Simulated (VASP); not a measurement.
# PtS2 in VASP: a series of runs

Runs on PtS2. Level: PBE+D3(BJ). Tasks: single point.

Everything below comes from runs of VASP 6.6.1. Logs are shortened: lines on timing, memory, paths and dates and some standing lists are left out, and cuts for length are marked.

## (1) The cell of the first run

The cell holds a sheet with vacuum, 3 atoms: a = 3.541 Å, b = 3.541 Å, c = 28.720 Å, α = 90.00°, β = 90.00°, γ = 120.00°.

## (2) Single point, PBE+D3(BJ)

Contents of INCAR:

```
PREC = Accurate
ENCUT = 400
EDIFF = 1E-6
ISMEAR = 0
SIGMA = 0.03
LREAL = False
LASPH = True
NELM = 120
ALGO = Normal
ISIF = 2
LWAVE = False
LCHARG = False
LDIPOL = True
IDIPOL = 3
DIPOL = 0.5 0.5 0.287
GGA = PE
IVDW = 12
NBANDS = 18
GGA_COMPAT = False
NELMDL = -8
```

Contents of KPOINTS:

```
Automatic mesh
0
Gamma
  12 12 1
```

Contents of POSCAR:

```
PtS2
1.0
    3.5414555886      0.0000000000      0.0000000000
   -1.7707277943      3.0669905061      0.0000000000
    0.0000000000      0.0000000000     28.7200000024
S Pt
2 1
Direct
    0.3333333333      0.6666666667      0.2433204488
    0.6666666667      0.3333333333      0.3297993283
    0.0000000000      0.0000000000      0.2865598886
```

Potentials or basis: VASP PAW PBE potentials, release 64 (S, Pt).

On the command line:

```bash
> cat potpaw_PBE.64/S/POTCAR potpaw_PBE.64/Pt/POTCAR > POTCAR
> mpirun -np 1 vasp_std > vasp.out
```

OUTCAR:

```text
PREC = Accurate
   ENCUT = 400
   EDIFF = 1E-6
   ISMEAR = 0
   LREAL = False
   LASPH = True
   NELM = 120
   ISIF = 2
   GGA = PE
   IVDW = 12
   NELMDL = -8
 IVDW          = 12

 ion  position               nearest neighbor table
   1  0.333  0.667  0.243-   3 2.39   3 2.39   3 2.39
   2  0.667  0.333  0.330-   3 2.39   3 2.39   3 2.39
   3  0.000  0.000  0.287-   2 2.39   2 2.39   2 2.39   1 2.39   1 2.39   1 2.39

  LATTYP: Found a hexagonal cell.
 ALAT       =     3.5414555886
 C/A-ratio  =     8.1096597949

  Lattice vectors:

 A1 = (   3.5414555886,   0.0000000000,   0.0000000000)
 A2 = (  -1.7707277943,   3.0669905061,   0.0000000000)
 A3 = (   0.0000000000,   0.0000000000,  28.7200000024)

Analysis of symmetry for initial positions (statically):
=====================================================================
 Subroutine PRICEL returns:
 Original cell was already a primitive cell.

 Routine SETGRP: Setting up the symmetry group for a
 hexagonal supercell.

 Subroutine GETGRP returns: Found 12 space group operations
 (whereof  6 operations were pure point group operations)
 out of a pool of 24 trial point group operations.

The static configuration has the point symmetry C_3v.
 The point group associated with its full space group is D_3d.

Analysis of symmetry for dynamics (positions and initial velocities):
=====================================================================
 Subroutine PRICEL returns:
 Original cell was already a primitive cell.

 Routine SETGRP: Setting up the symmetry group for a
 hexagonal supercell.

 Subroutine GETGRP returns: Found 12 space group operations
 (whereof  6 operations were pure point group operations)
 out of a pool of 24 trial point group operations.

The dynamic configuration has the point symmetry C_3v.
 The point group associated with its full space group is D_3d.

 Subroutine INISYM returns: Found 12 space group operations
 (whereof  6 operations are pure point group operations),
 and found     1 'primitive' translations

----------------------------------------------------------------------------------------

                                     Primitive cell

  volume of cell :     311.9455

  direct lattice vectors                    reciprocal lattice vectors
     3.541455589  0.000000000  0.000000000     0.282369770  0.163026263  0.000000000
    -1.770727794  3.066990506  0.000000000     0.000000000  0.326052525  0.000000000
     0.000000000  0.000000000 28.720000002     0.000000000  0.000000000  0.034818942

  length of vectors
     3.541455589  3.541455589 28.720000002     0.326052525  0.326052525  0.034818942

  position of ions in fractional coordinates (direct lattice)
     0.333333333  0.666666667  0.243320449
     0.666666667  0.333333333  0.329799328
     0.000000000  0.000000000  0.286559889

  ion indices of the primitive-cell ions
   primitive index   ion index
                 1           1
                 2           2
                 3           3

----------------------------------------------------------------------------------------

 KPOINTS: Automatic mesh

Automatic generation of k-mesh.
 Grid dimensions read from file:
 generate k-points for:   12   12    1

 Generating k-lattice:

  Cartesian coordinates                     Fractional coordinates (reciprocal lattice)
     0.023530814  0.013585522  0.000000000     0.083333333  0.000000000  0.000000000
     0.000000000  0.027171044  0.000000000     0.000000000  0.083333333  0.000000000
     0.000000000  0.000000000  0.034818942     0.000000000  0.000000000  1.000000000

  Length of vectors
     0.027171044  0.027171044  0.034818942

  Shift w.r.t. Gamma in fractional coordinates (k-lattice)
     0.000000000  0.000000000  0.000000000

 Subroutine IBZKPT returns following result:
 ===========================================

 Found     19 irreducible k-points:

 Following reciprocal coordinates:
            Coordinates               Weight
  0.000000  0.000000  0.000000      1.000000
  0.083333 -0.000000  0.000000      6.000000
  0.166667 -0.000000  0.000000      6.000000
  0.250000 -0.000000  0.000000      6.000000
  0.333333 -0.000000  0.000000      6.000000
  0.416667  0.000000  0.000000      6.000000
[... 11 lines left out ...]
  0.333333  0.250000  0.000000     12.000000
  0.333333  0.333333  0.000000      2.000000
   k-points           NKPTS =     19   k-points in BZ     NKDIM =     19   number of bands    NBANDS=     18
   number of dos      NEDOS =    301   number of ions     NIONS =      3
   total plane-waves  NPLWV = 110592
   dimension x,y,z NGX =    24 NGY =   24 NGZ =  192
   dimension x,y,z NGXF=    48 NGYF=   48 NGZF=  384
   ions per type =               2   1
   NGX,Y,Z   is equivalent  to a cutoff of  11.27, 11.27, 11.11 a.u.
   NGXF,Y,Z  is equivalent  to a cutoff of  22.53, 22.53, 22.23 a.u.
 SYSTEM =  unknown system
   PREC   = accura    normal or accurate (medium, high low for compatibility)
   ISTART =      0    job   : 0-new  1-cont  2-samecut
   ICHARG =      2    charge: 1-file 2-atom 10-const
   ISPIN  =      1    spin polarized calculation?
   LNONCOLLINEAR =      F non collinear calculations
   LSORBIT =      F    spin-orbit coupling
   LASPH  =      T    aspherical Exc in radial PAW
   ENCUT  =  400.0 eV  29.40 Ry    5.42 a.u.   5.78  5.78 46.84*2*pi/ulx,y,z
   NELM   =    120;   NELMIN=  2; NELMDL= -8     # of ELM steps
   EDIFF  = 0.1E-05   stopping-criterion for ELM
   LREAL  =      F    real-space projection
   EDIFFG = 0.1E-04   stopping-criterion for IOM
   NSW    =      0    number of steps for IOM
   IBRION =     -1    ionic relax: 0-MD 1-quasi-New 2-CG
   NFREE  =      0    steps in history (QN), initial steepest desc. (CG)
   ISIF   =      2    stress and relaxation
   ISYM   =      2    0-nonsym 1-usesym 2-fastsym
   POTIM  = 0.5000    time-step for ionic-motion
   TEBEG  =    0.0;   TEEND  =   0.0 temperature during run
   PSTRESS=    0.0 pullay stress
   NELECT =      22.0000    total number of electrons
   NUPDOWN=      -1.0000    fix difference up-down
   EMIN   =  10.00;   EMAX   =-10.00  energy-range for DOS
   EFERMI =   0.00;   METHOD = LEGACY
   ISMEAR =     0;   SIGMA  =   0.03  broadening in eV -4-tet -1-fermi 0-gaus
   EFERMI_NEDOS =   21; number of points for ismear=-14 and -15
   IALGO  =     38    algorithm
   IMIX   =      4    mixing-type and parameters
     AMIX     =   0.40;   BMIX     =  1.00
     AMIX_MAG =   1.60;   BMIX_MAG =  1.00
  volume/ion in A,a.u.               =     103.98       701.70
  Fermi-wavevector in a.u.,A,eV,Ry     =   0.676378  1.278169  6.224492  0.457487
  Thomas-Fermi vector in A             =   1.753673
   LORBIT       =      0    0 simple, 1 ext, 2 COOP (PROOUT), +10 PAW based schemes
   GGA     = PE    functional components
   LHFCALC =     F    Hartree Fock is set to
   AEXX    =    0.0000 exact exchange contribution
   IVDW    =    12    specifies the selected vdW correction
   LEPSILON=     F    determine dielectric tensor
   LRPA    =     F    only Hartree local field effects (RPA)
 non-spin polarized calculation
 Gauss-broadening in eV      SIGMA  =   0.03
  energy-cutoff  :      400.00
  volume of cell :      311.95
 maximum number of plane-waves:      5708
 NGX is ok and might be reduce to    24

 dipolmoment           0.000000      0.000000     -0.000000 electrons x Angstroem

 number of electron      21.9999994 magnetization

 dipolmoment           0.000000      0.000000      0.000001 electrons x Angstroem

 Free energy of the ion-electron system (eV)
  ---------------------------------------------------
  ext. energy  EPLUGINS =         0.00000000
  ---------------------------------------------------
  free energy    TOTEN  =       -15.45241162 eV

  energy without entropy =      -15.45241162  energy(sigma->0) =      -15.45241162

 E-fermi :  -3.9948     XC(G=0):  -2.3405

 val. band max:       -4.2003143364   @ k =   0.1667   0.1667   0.0000
 cond. band min:      -2.3744252954   @ k =   0.2500  -0.0000   0.0000
 fundamental gap:      1.8258890411
 Fermi energy:        -3.9947589674

 k-point     1 :       0.0000    0.0000    0.0000
  band No.  band energies     occupation
      1     -18.2230      2.00000
      2     -16.0223      2.00000
      3      -9.7256      2.00000
      4      -9.7256      2.00000
      5      -9.4546      2.00000
      6      -7.0634      2.00000
[... 10 lines left out ...]
     17       2.1158      0.00000
     18       2.5148      0.00000

 k-point     2 :       0.0833   -0.0000    0.0000
  band No.  band energies     occupation
      1     -18.1355      2.00000
      2     -16.0406      2.00000
      3      -9.7208      2.00000
      4      -9.6712      2.00000
      5      -9.3736      2.00000
      6      -7.1971      2.00000
[... 10 lines left out ...]
     17       2.3786      0.00000
     18       2.6608      0.00000

 k-point     3 :       0.1667   -0.0000    0.0000
  band No.  band energies     occupation
      1     -17.8838      2.00000
      2     -16.0911      2.00000
      3      -9.6873      2.00000
      4      -9.5265      2.00000
      5      -9.1431      2.00000
      6      -7.6406      2.00000
[... 10 lines left out ...]
     17       2.8149      0.00000
     18       2.8918      0.00000

 k-point     4 :       0.2500   -0.0000    0.0000
  band No.  band energies     occupation
      1     -17.5040      2.00000
      2     -16.1598      2.00000
      3      -9.6211      2.00000
      4      -9.3500      2.00000
      5      -8.8676      2.00000
      6      -8.2488      2.00000
[... 270 lines left out ...]
      4      -9.3046      2.00000
      5      -8.7461      2.00000
      6      -7.9467      2.00000
[... 10 lines left out ...]
     17       5.1255      0.00000
     18       5.1830      0.00000

 k-point    18 :       0.3333    0.2500    0.0000
  band No.  band energies     occupation
      1     -16.3777      2.00000
      2     -16.2881      2.00000
      3      -9.8884      2.00000
      4      -9.3371      2.00000
      5      -8.8598      2.00000
      6      -7.7495      2.00000
[... 10 lines left out ...]
     17       5.2233      0.00000
     18       5.6582      0.00000

 k-point    19 :       0.3333    0.3333    0.0000
  band No.  band energies     occupation
      1     -16.2982      2.00000
      2     -16.2982      2.00000
      3      -9.5497      2.00000
      4      -9.3541      2.00000
      5      -9.3541      2.00000
      6      -7.6484      2.00000
[... 10 lines left out ...]
     17       5.2698      0.00000
     18       5.3771      0.00000

------------------------ aborting loop because EDIFF is reached ----------------------------------------

 vacuum level on the upper side and lower side of the slab       (xc-potential included)        -0.008        -0.008

 Edisp (eV)   -0.82767

 E8    (eV) :    -0.3564

  FORCE on cell =-STRESS in cart. coord.  units (eV):
  Direction    XX          YY          ZZ          XY          YZ          ZX
  --------------------------------------------------------------------------------------
  -------------------------------------------------------------------------------------
  Total      -0.17781    -0.17781    -0.12013     0.00000     0.00000    -0.00000
  in kB      -0.91326    -0.91326    -0.61702     0.00000     0.00000    -0.00000
  external pressure =       -0.81 kB  Pullay stress =        0.00 kB

 VOLUME and BASIS-vectors are now :
 -----------------------------------------------------------------------------
  energy-cutoff  :      400.00
  volume of cell :      311.95
      direct lattice vectors                 reciprocal lattice vectors
     3.541455589  0.000000000  0.000000000     0.282369770  0.163026263  0.000000000
    -1.770727794  3.066990506  0.000000000     0.000000000  0.326052525  0.000000000
     0.000000000  0.000000000 28.720000002     0.000000000  0.000000000  0.034818942

 POSITION                                       TOTAL-FORCE (eV/Angst)
 -----------------------------------------------------------------------------------
     -0.00000      2.04466      6.98816         0.000000      0.000000      0.038923
      1.77073      1.02233      9.47184        -0.000000      0.000000     -0.038923
      0.00000      0.00000      8.23000         0.000000      0.000000      0.000000
 -----------------------------------------------------------------------------------
    total drift:                               -0.000000     -0.000000      0.000028

  FREE ENERGIE OF THE ION-ELECTRON SYSTEM (eV)
  ---------------------------------------------------
  free  energy   TOTEN  =       -16.2800825887 eV

  energy  without entropy=      -16.2800825887  energy(sigma->0) =      -16.28008259

 vacuum level on the upper side and lower side of the slab         2.138         2.138
```

Wall time 2.1 min (1 thread of Intel Xeon 8481C, shared host); peak memory 0.35 GiB.

Results:

* Free energy: -16.2801 eV
* Largest force: 0.039 eV/Å
* Band gap on the k mesh: 1.83 eV (least direct gap 1.97 eV)
* Dispersion energy per atom: -0.276 eV

Forces on the atoms (eV/Å):
```
S    0.000  0.000  0.039
S    0.000  0.000 -0.039
Pt   0.000  0.000  0.000
```

Levels at points of the mesh, in eV from the valence-band top:
```csv
k point,band 9,band 10,band 11,band 12,band 13,band 14
"(0.00, 0.00, 0.00)",-0.69,-0.22,-0.22,3.25,3.25,5.43
"(0.50, 0.00, 0.00)",-1.94,-1.67,-1.42,2.90,3.03,5.55
```

Caveat: spin-orbit coupling is left out, which moves the levels of the heavy elements.

## (3) Single point, PBE+D3(BJ)

This run uses another cell than the first one.

INCAR: that of step 2 with these lines changed.

```diff
@@ -14,3 +14,3 @@
 IDIPOL = 3
-DIPOL = 0.5 0.5 0.287
+DIPOL = 0.5 0.5 0.500
 GGA = PE
```

Contents of KPOINTS:

```
regular mesh
0
Gamma
  12 12 1
```

Contents of POSCAR:

```
PtS2
1.0
    3.5600000000      0.0000000000      0.0000000000
   -1.7800000000      3.0830504375      0.0000000000
    0.0000000000      0.0000000000     16.4600000000
S Pt
2 1
Direct
    0.3333330000      0.6666670000      0.4252733900
    0.6666670000      0.3333330000      0.5747266100
    0.0000000000      0.0000000000      0.5000000000
```

Potentials or basis: VASP PAW PBE potentials, release 64 (S, Pt).

On the command line:

```bash
> cat potpaw_PBE.64/S/POTCAR potpaw_PBE.64/Pt/POTCAR > POTCAR
> mpirun -np 1 vasp_std > vasp.out
```

Run time: 41 s. Hardware: 1 thread of Intel Xeon 8481C, shared host; peak memory 0.26 GiB.

The run converged. Its results:

```
Free energy                : -16.2794 eV
Largest force              : 0.021 eV/Å
Band gap on the k mesh     : 1.80 eV (least direct gap 1.94 eV)
Dispersion energy per atom : -0.274 eV
```

Forces in eV/Å, atoms in the order of the input:
```
S    0.000  0.000  0.021
S    0.000  0.000 -0.021
Pt   0.000  0.000  0.000
```

Levels at points of the mesh, in eV from the valence-band top:
```
           k point  band 7  band 8  band 9  band 10  band 11  band 12  band 13  band 14  band 15  band 16
(0.00, 0.00, 0.00)   -2.86   -0.79   -0.67    -0.26    -0.26     3.23     3.23     5.39     5.84     6.32
(0.50, 0.00, 0.00)   -2.17   -2.11   -2.00    -1.68    -1.39     2.85     3.01     5.55     6.79     8.46
```

Caveat: spin-orbit coupling is left out, which moves the levels of the heavy elements.
